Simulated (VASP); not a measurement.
# SrGaSnH (P3m1) in VASP: notebook

SrGaSnH is run at these levels: LDA; tasks: electric field gradients.

All numbers are computed with VASP 6.6.1; they aren't measurements. Logs are shortened: lines on timing, memory, paths and dates and some standing lists are left out, and cuts for length are marked.

## 1. The cell of the first run

It takes space group P3m1 (No. 156, trigonal). Conventional cell: a = 4.542 Å, b = 4.542 Å, c = 5.260 Å, α = 90.00°, β = 90.00°, γ = 120.00°. Within 3.6 Å of Sr (site symmetry 3m) lie 3 H at 2.64 Å and 3 Ga at 3.36 Å and 3 Sn at 3.54 Å. Ga (site symmetry 3m) has 1 H at 1.77 Å within 2.3 Å. Within 3.9 Å of Sn (site symmetry 3m) lie 3 Ga at 2.74 Å and 6 Sr at 3.54 to 3.90 Å and 6 H at 3.66 to 3.77 Å. Within 2.3 Å of H (site symmetry 3m) lie 1 Ga at 1.77 Å.

## 2. Electric field gradients, LDA (23.49 Å³/atom)

File INCAR:

```
PREC = Accurate
ENCUT = 400
EDIFF = 1E-8
ISMEAR = -1
SIGMA = 0.03
LREAL = F
LASPH = T
NELM = 120
ALGO = Normal
ISIF = 2
LWAVE = F
LCHARG = F
GGA = CA
LEFG = T
NBANDS = 27
GGA_COMPAT = F
```

File KPOINTS:

```
Automatic mesh
0
Gamma
  7 7 5
```

File POSCAR:

```
SrGaSnH
1.0
    4.5418943610      0.0000000000      0.0000000000
   -2.2709471804      3.9333958978      0.0000000000
    0.0000000000      0.0000000000      5.2595130971
Sr Ga Sn H
1 1 1 1
Direct
    0.0000000000      0.0000000000      0.0000000000
    0.6666666667      0.3333333333      0.6006000000
    0.3333333333      0.6666666667      0.4521000000
    0.6666666667      0.3333333333      0.9366000000
```

Potentials or basis: VASP PAW LDA potentials, release 64 (Sr_sv, Ga_d, Sn_d, H).

The run is started by

```bash
> cat potpaw_LDA.64/Sr_sv/POTCAR potpaw_LDA.64/Ga_d/POTCAR potpaw_LDA.64/Sn_d/POTCAR potpaw_LDA.64/H/POTCAR > POTCAR
> mpirun -np 1 vasp_std > vasp.out
```

OUTCAR:

```text
PREC = Accurate
   ENCUT = 400
   EDIFF = 1E-8
   ISMEAR = -1
   LREAL = F
   LASPH = T
   NELM = 120
   ISIF = 2
   GGA = CA

 ion  position               nearest neighbor table
   1  0.000  0.000  0.000-   4 2.64   4 2.64   4 2.64   2 3.36   2 3.36   2 3.36   3 3.54   3 3.54
                             3 3.54   3 3.90   3 3.90   3 3.90
   2  0.667  0.333  0.601-   4 1.77   3 2.74   3 2.74   3 2.74   1 3.36   1 3.36   1 3.36
   3  0.333  0.667  0.452-   2 2.74   2 2.74   2 2.74   1 3.54   1 3.54   1 3.54   1 3.90   1 3.90
                             1 3.90
   4  0.667  0.333  0.937-   2 1.77   1 2.64   1 2.64   1 2.64

  LATTYP: Found a hexagonal cell.
 ALAT       =     4.5418943610
 C/A-ratio  =     1.1579998739

  Lattice vectors:

 A1 = (   4.5418943610,   0.0000000000,   0.0000000000)
 A2 = (  -2.2709471804,   3.9333958978,   0.0000000000)
 A3 = (   0.0000000000,   0.0000000000,   5.2595130971)

Analysis of symmetry for initial positions (statically):
=====================================================================
 Subroutine PRICEL returns:
 Original cell was already a primitive cell.

 Routine SETGRP: Setting up the symmetry group for a
 hexagonal supercell.

 Subroutine GETGRP returns: Found  6 space group operations
 (whereof  6 operations were pure point group operations)
 out of a pool of 24 trial point group operations.

The static configuration has the point symmetry C_3v.

Analysis of symmetry for dynamics (positions and initial velocities):
=====================================================================
 Subroutine PRICEL returns:
 Original cell was already a primitive cell.

 Routine SETGRP: Setting up the symmetry group for a
 hexagonal supercell.

 Subroutine GETGRP returns: Found  6 space group operations
 (whereof  6 operations were pure point group operations)
 out of a pool of 24 trial point group operations.

The dynamic configuration has the point symmetry C_3v.

 Subroutine INISYM returns: Found  6 space group operations
 (whereof  6 operations are pure point group operations),
 and found     1 'primitive' translations

----------------------------------------------------------------------------------------

                                     Primitive cell

  volume of cell :      93.9616

  direct lattice vectors                    reciprocal lattice vectors
     4.541894361  0.000000000  0.000000000     0.220172448  0.127116622  0.000000000
    -2.270947180  3.933395898  0.000000000     0.000000000  0.254233244  0.000000000
     0.000000000  0.000000000  5.259513097     0.000000000  0.000000000  0.190131668

  length of vectors
     4.541894361  4.541894361  5.259513097     0.254233244  0.254233244  0.190131668

  position of ions in fractional coordinates (direct lattice)
     0.000000000  0.000000000  0.000000000
     0.666666667  0.333333333  0.600600000
     0.333333333  0.666666667  0.452100000
     0.666666667  0.333333333  0.936600000

  ion indices of the primitive-cell ions
   primitive index   ion index
                 1           1
                 2           2
                 3           3
                 4           4

----------------------------------------------------------------------------------------

 KPOINTS: Automatic mesh

Automatic generation of k-mesh.
 Grid dimensions read from file:
 generate k-points for:    7    7    5

 Generating k-lattice:

  Cartesian coordinates                     Fractional coordinates (reciprocal lattice)
     0.031453207  0.018159517  0.000000000     0.142857143  0.000000000  0.000000000
     0.000000000  0.036319035  0.000000000     0.000000000  0.142857143  0.000000000
[... 41 lines left out ...]
   number of dos      NEDOS =    301   number of ions     NIONS =      4
   total plane-waves  NPLWV =  32400
   dimension x,y,z NGX =    30 NGY =   30 NGZ =   36
   dimension x,y,z NGXF=    60 NGYF=   60 NGZF=   72
   ions per type =               1   1   1   1
   NGX,Y,Z   is equivalent  to a cutoff of  10.98, 10.98, 11.38 a.u.
   NGXF,Y,Z  is equivalent  to a cutoff of  21.96, 21.96, 22.76 a.u.
 SYSTEM =  unknown system
   PREC   = accura    normal or accurate (medium, high low for compatibility)
   ISTART =      0    job   : 0-new  1-cont  2-samecut
   ICHARG =      2    charge: 1-file 2-atom 10-const
   ISPIN  =      1    spin polarized calculation?
   LNONCOLLINEAR =      F non collinear calculations
   LSORBIT =      F    spin-orbit coupling
   LASPH  =      T    aspherical Exc in radial PAW
   ENCUT  =  400.0 eV  29.40 Ry    5.42 a.u.   7.41  7.41  8.58*2*pi/ulx,y,z
   NELM   =    120;   NELMIN=  2; NELMDL= -5     # of ELM steps
   EDIFF  = 0.1E-07   stopping-criterion for ELM
   LREAL  =      F    real-space projection
   EDIFFG = 0.1E-06   stopping-criterion for IOM
   NSW    =      0    number of steps for IOM
   IBRION =     -1    ionic relax: 0-MD 1-quasi-New 2-CG
   NFREE  =      0    steps in history (QN), initial steepest desc. (CG)
   ISIF   =      2    stress and relaxation
   ISYM   =      2    0-nonsym 1-usesym 2-fastsym
   POTIM  = 0.5000    time-step for ionic-motion
   TEBEG  =    0.0;   TEEND  =   0.0 temperature during run
   PSTRESS=    0.0 pullay stress
   NELECT =      38.0000    total number of electrons
   NUPDOWN=      -1.0000    fix difference up-down
   EMIN   =  10.00;   EMAX   =-10.00  energy-range for DOS
   EFERMI =   0.00;   METHOD = LEGACY
   ISMEAR =    -1;   SIGMA  =   0.03  broadening in eV -4-tet -1-fermi 0-gaus
   EFERMI_NEDOS =   21; number of points for ismear=-14 and -15
   IALGO  =     38    algorithm
   IMIX   =      4    mixing-type and parameters
     AMIX     =   0.40;   BMIX     =  1.00
     AMIX_MAG =   1.60;   BMIX_MAG =  1.00
  volume/ion in A,a.u.               =      23.49       158.52
  Fermi-wavevector in a.u.,A,eV,Ry     =   1.210652  2.287800 19.941760  1.465678
  Thomas-Fermi vector in A             =   2.346192
   LORBIT       =      0    0 simple, 1 ext, 2 COOP (PROOUT), +10 PAW based schemes
   GGA     = CA    functional components
   LHFCALC =     F    Hartree Fock is set to
   AEXX    =    0.0000 exact exchange contribution
   IVDW    =     0    specifies the selected vdW correction
   LEPSILON=     F    determine dielectric tensor
   LRPA    =     F    only Hartree local field effects (RPA)
 non-spin polarized calculation
  energy-cutoff  :      400.00
  volume of cell :       93.96
 maximum number of plane-waves:      1739
 NGX is ok and might be reduce to    30
   NGX = 15   NGY = 15   NGZ = 17

 number of electron      37.9999968 magnetization

 Free energy of the ion-electron system (eV)
  ---------------------------------------------------
  ext. energy  EPLUGINS =         0.00000000
  ---------------------------------------------------
  free energy    TOTEN  =       -15.40223107 eV

  energy without entropy =      -15.40220679  energy(sigma->0) =      -15.40221893

 E-fermi :   4.1888     XC(G=0):  -9.5521

 val. band max:        3.9955023669   @ k =   0.0000   0.0000   0.4000
 cond. band min:       4.3990473284   @ k =   0.4286   0.0000   0.2000
 fundamental gap:      0.4035449615
 Fermi energy:         4.1887824899

 k-point     1 :       0.0000    0.0000    0.0000
  band No.  band energies     occupation
      1     -31.7626      2.00000
      2     -16.8910      2.00000
      3     -16.8910      2.00000
      4     -16.8277      2.00000
      5     -16.8277      2.00000
      6     -16.8171      2.00000
[... 709 lines left out ...]
     26       9.4525      0.00000
     27      10.0552      0.00000

 [... further k-points ...]

------------------------ aborting loop because EDIFF is reached ----------------------------------------

  FORCE on cell =-STRESS in cart. coord.  units (eV):
  Direction    XX          YY          ZZ          XY          YZ          ZX
  --------------------------------------------------------------------------------------
  -------------------------------------------------------------------------------------
  Total       -3.3036050     -3.3036050     -2.7802726     -0.0000000      0.0000000      0.0000000
  in kB      -56.3311298    -56.3311298    -47.4075742     -0.0000000      0.0000000      0.0000000
  external PRESSURE =     -53.3566113 kB  Pullay stress =       0.0000000 kB

 VOLUME and BASIS-vectors are now :
 -----------------------------------------------------------------------------
  energy-cutoff  :      400.00
  volume of cell :       93.96
      direct lattice vectors                 reciprocal lattice vectors
     4.541894361  0.000000000  0.000000000     0.220172448  0.127116622  0.000000000
    -2.270947180  3.933395898  0.000000000     0.000000000  0.254233244  0.000000000
     0.000000000  0.000000000  5.259513097     0.000000000  0.000000000  0.190131668

 POSITION                                       TOTAL-FORCE (eV/Angst)
 -----------------------------------------------------------------------------------
      0.00000      0.00000      0.00000         0.000000     -0.000000     -0.059234
      2.27095      1.31113      3.15886        -0.000000      0.000000      0.058733
     -0.00000      2.62226      2.37783         0.000000     -0.000000      0.143145
      2.27095      1.31113      4.92606         0.000000     -0.000000     -0.142644
 -----------------------------------------------------------------------------------
    total drift:                               -0.000000      0.000000     -0.001216

  FREE ENERGIE OF THE ION-ELECTRON SYSTEM (eV)
  ---------------------------------------------------
  free  energy   TOTEN  =       -15.4022310654 eV

  energy  without entropy=      -15.4022067905  energy(sigma->0) =      -15.40221893

 Electric field gradients (V/A^2)
---------------------------------------------------------------------
 ion       V_xx      V_yy      V_zz      V_xy      V_xz      V_yz
---------------------------------------------------------------------
   1     -12.203   -12.203    24.406     0.000     0.000    -0.000
   2     -14.727   -14.719    29.445     0.007    -0.000     0.000
   3      49.546    49.541   -99.087    -0.004    -0.000     0.000
   4      -1.672    -1.674     3.346    -0.001    -0.000     0.000
---------------------------------------------------------------------

 Electric field gradients after diagonalization (V/A^2)
 (convention: |V_zz| > |V_xx| > |V_yy|)
----------------------------------------------------------------------
 ion       V_xx      V_yy      V_zz     asymmetry (V_yy - V_xx)/ V_zz
----------------------------------------------------------------------
   1     -12.203   -12.203    24.406       0.000
   2     -14.731   -14.714    29.445       0.001
   3      49.548    49.539   -99.087       0.000
   4      -1.674    -1.671     3.346       0.001
----------------------------------------------------------------------

           NMR quadrupolar parameters

 Cq : quadrupolar parameter    Cq=e*Q*V_zz/h
 eta: asymmetry parameters     (V_yy - V_xx)/ V_zz
 Q  : nuclear electric quadrupole moment in mb (millibarn)
----------------------------------------------------------------------
 ion       Cq(MHz)       eta       Q (mb)
----------------------------------------------------------------------
   1       0.059       0.000       1.000
   2       0.071       0.001       1.000
   3      -0.240       0.000       1.000
   4       0.008       0.001       1.000
----------------------------------------------------------------------
```

It took 66 s on 1 thread of Intel Xeon (Emerald Rapids), shared host; peak memory 0.2 GiB.

What came out:

```yaml
Free_energy: -15.4022 eV
Pressure: -5.3 GPa
Largest_force: 0.143 eV/Å
Band_gap_on_the_k_mesh: 0.40 eV (least direct gap 0.42 eV)
Largest_electric_field_gradient_by_atom: Sr +24.4; Ga +29.4; Sn -99.1; H +3.3 V/Å²
```

Forces on the atoms (eV/Å):
```
Sr   0.000  0.000 -0.059
Ga   0.000  0.000  0.059
Sn   0.000  0.000  0.143
H    0.000  0.000 -0.143
```

Levels at points of the mesh, in eV from the valence-band top:
```csv
k point,band 15,band 16,band 17,band 18,band 19,band 20,band 21,band 22,band 23,band 24
"(0.00, 0.00, 0.00)",-9.52,-4.72,-1.89,-0.49,-0.49,0.61,2.93,2.93,3.20,3.62
```

Electric field gradients, principal values (V/Å²):
| atom | least | middle | greatest (by size) |
| --- | --- | --- | --- |
| 1 Sr | -12.203 | -12.203 | 24.406 |
| 2 Ga | -14.714 | -14.731 | 29.445 |
| 3 Sn | 49.539 | 49.548 | -99.087 |
| 4 H | -1.671 | -1.674 | 3.346 |

Caveat: the cell stands under tension; without QUAD_EFG the Cq values of the log hold for a quadrupole moment of 1 mb, not for the nuclei; spin-orbit coupling is left out, which moves the levels of the heavy elements. A k mesh can miss the band edges.

## 3. Electric field gradients, LDA (21.23 Å³/atom)

This run uses another cell than the first one, of 21.23 Å³/atom.

File INCAR:

```
SYSTEM = SrGaSnH
ALGO     = Normal         ! electronic algorithm
EDIFF    = 1E-8           ! SCF threshold, eV
ENCUT    = 400            ! plane-wave cutoff, eV
GGA_COMPAT= .False.      
ISIF     = 2              ! what is computed and relaxed
ISMEAR   = -1             ! smearing method
LASPH    = .True.         ! aspherical terms in the spheres
LCHARG   = .False.        ! write CHGCAR
LEFG     = .True.       
LREAL    = .False.        ! projectors in reciprocal space
LWAVE    = .False.        ! write WAVECAR
NBANDS   = 27             ! bands
NELM     = 120            ! most SCF steps
PREC     = Accurate       ! precision mode
SIGMA    = 0.03           ! smearing width, eV
```

File KPOINTS:

```
k-points
0
Gamma
  7 7 5
  0 0 0
```

File POSCAR:

```
SrGaSnH
1.0
    4.3913885678      0.0000000000      0.0000000000
   -2.1956942838      3.8030540575      0.0000000000
    0.0000000000      0.0000000000      5.0852274076
Sr Ga Sn H
1 1 1 1
Direct
    0.0000000000      0.0000000000      0.0000000000
    0.6666666667      0.3333333333      0.6006000000
    0.3333333333      0.6666666667      0.4521000000
    0.6666666667      0.3333333333      0.9366000000
```

Potentials or basis: VASP PAW LDA potentials, release 64 (Sr_sv, Ga_d, Sn_d, H).

The run is started by

```bash
> cat potpaw_LDA.64/Sr_sv/POTCAR potpaw_LDA.64/Ga_d/POTCAR potpaw_LDA.64/Sn_d/POTCAR potpaw_LDA.64/H/POTCAR > POTCAR
> mpirun -np 1 vasp_std > vasp.out
```

OUTCAR:

```text
SYSTEM = SrGaSnH
   EDIFF = 1E-8
   ENCUT = 400
   ISIF = 2
   ISMEAR = -1
   LASPH = .True.
   LREAL = .False.
   NELM = 120
   PREC = Accurate

 ion  position               nearest neighbor table
   1  0.000  0.000  0.000-   4 2.56   4 2.56   4 2.56   2 3.25   2 3.25   2 3.25   3 3.42   3 3.42
                             3 3.42   3 3.77   3 3.77   3 3.77   2 3.97   2 3.97   2 3.97
   2  0.667  0.333  0.601-   4 1.71   3 2.65   3 2.65   3 2.65   1 3.25   1 3.25   1 3.25   1 3.97
                             1 3.97   1 3.97
   3  0.333  0.667  0.452-   2 2.65   2 2.65   2 2.65   1 3.42   1 3.42   1 3.42   1 3.77   1 3.77
                             1 3.77
[... 956 lines left out ...]
---------------------------------------------------------------------
   1     -14.232   -14.232    28.463    -0.000     0.000    -0.000
   2     -16.379   -16.380    32.759    -0.001    -0.000     0.000
   3      47.246    47.244   -94.490    -0.002     0.000    -0.000
   4      -2.152    -2.151     4.303     0.000    -0.000     0.000
---------------------------------------------------------------------

 Electric field gradients after diagonalization (V/A^2)
 (convention: |V_zz| > |V_xx| > |V_yy|)
----------------------------------------------------------------------
 ion       V_xx      V_yy      V_zz     asymmetry (V_yy - V_xx)/ V_zz
----------------------------------------------------------------------
   1     -14.232   -14.232    28.463       0.000
   2     -16.380   -16.378    32.759       0.000
   3      47.247    47.243   -94.490       0.000
   4      -2.152    -2.151     4.303       0.000
----------------------------------------------------------------------

           NMR quadrupolar parameters

 Cq : quadrupolar parameter    Cq=e*Q*V_zz/h
 eta: asymmetry parameters     (V_yy - V_xx)/ V_zz
 Q  : nuclear electric quadrupole moment in mb (millibarn)
----------------------------------------------------------------------
 ion       Cq(MHz)       eta       Q (mb)
----------------------------------------------------------------------
   1       0.069       0.000       1.000
   2       0.079       0.000       1.000
   3      -0.228       0.000       1.000
   4       0.010       0.000       1.000
----------------------------------------------------------------------
```

OSZICAR:

```text
N       E                     dE             d eps       ncg     rms          rms(c)
DAV:   1     0.291377236269E+03    0.29138E+03   -0.16476E+04  1731   0.174E+03
DAV:   2     0.181370647080E+02   -0.27324E+03   -0.26482E+03  1785   0.421E+02
DAV:   3    -0.147169537582E+02   -0.32854E+02   -0.32585E+02  2035   0.136E+02
DAV:   4    -0.160395839003E+02   -0.13226E+01   -0.13192E+01  2630   0.264E+01
DAV:   5    -0.160770458226E+02   -0.37462E-01   -0.37429E-01  2420   0.355E+00    0.156E+01
DAV:   6    -0.157006231667E+02    0.37642E+00   -0.35620E-01  2745   0.535E+00    0.924E+00
DAV:   7    -0.155933364636E+02    0.10729E+00   -0.60346E-01  2265   0.437E+00    0.971E-01
DAV:   8    -0.155917059440E+02    0.16305E-02   -0.10920E-01  2251   0.184E+00    0.411E-01
DAV:   9    -0.155917616701E+02   -0.55726E-04   -0.12030E-02  2218   0.514E-01    0.169E-01
DAV:  10    -0.155917693187E+02   -0.76486E-05   -0.78610E-04  2300   0.147E-01    0.639E-02
DAV:  11    -0.155917696795E+02   -0.36076E-06   -0.91208E-05  2697   0.609E-02    0.150E-02
DAV:  12    -0.155917697061E+02   -0.26640E-07   -0.13340E-05  2185   0.187E-02    0.969E-03
DAV:  13    -0.155917698923E+02   -0.18617E-06   -0.22014E-06  2535   0.729E-03    0.584E-03
DAV:  14    -0.155917698368E+02    0.55504E-07   -0.27602E-07  2174   0.291E-03    0.670E-04
DAV:  15    -0.155917698431E+02   -0.63455E-08   -0.45534E-08  1908   0.120E-03
   1 F= -.15591770E+02 E0= -.15591768E+02  d E =-.281720E-05
```

stdout:

```text
POSCAR found type information on POSCAR SrGaSnH
 POSCAR found :  4 types and       4 ions
 scaLAPACK will be used
 LDA part: xc-table for (Slater(with rela. corr.)+CA(PZ))
 , standard interpolation
 POSCAR, INCAR and KPOINTS ok, starting setup
 FFT: planning ... GRIDC
 FFT: planning ... GRID_SOFT
 FFT: planning ... GRID
 WAVECAR not read
 entering main loop
ion   1

ion   2

ion   3

ion   4
```

Run time: 66 s. Hardware: 1 thread of Intel Xeon 8481C, shared host; peak memory 0.19 GiB.

What came out:

| Item | Value |
| --- | --- |
| Free energy | -15.5918 eV |
| Pressure | -1.4 GPa |
| Largest force | 0.097 eV/Å |
| Band gap on the k mesh | 0.55 eV (least direct gap 0.89 eV) |
| Largest electric field gradient by atom | Sr +28.5; Ga +32.8; Sn -94.5; H +4.3 V/Å² |

Forces on the atoms (eV/Å):
```
Sr   0.000  0.000 -0.019
Ga   0.000  0.000 -0.089
Sn   0.000  0.000  0.012
H    0.000  0.000  0.097
```

Levels at points of the mesh, in eV from the valence-band top:
| k point | band 16 | band 17 | band 18 | band 19 | band 20 | band 21 | band 22 | band 23 |
| --- | --- | --- | --- | --- | --- | --- | --- | --- |
| (0.00, 0.00, 0.00) | -4.85 | -1.89 | -0.57 | -0.57 | 0.88 | 3.13 | 3.13 | 3.44 |

Electric field gradients, principal values (V/Å²):
| atom | least | middle | greatest (by size) |
| --- | --- | --- | --- |
| 1 Sr | -14.232 | -14.232 | 28.463 |
| 2 Ga | -16.378 | -16.380 | 32.759 |
| 3 Sn | 47.243 | 47.247 | -94.490 |
| 4 H | -2.151 | -2.152 | 4.303 |

Caveat: without QUAD_EFG the Cq values of the log hold for a quadrupole moment of 1 mb, not for the nuclei; spin-orbit coupling is left out, which moves the levels of the heavy elements. A k mesh can miss the band edges.

(Continued in part 2 of 2.)
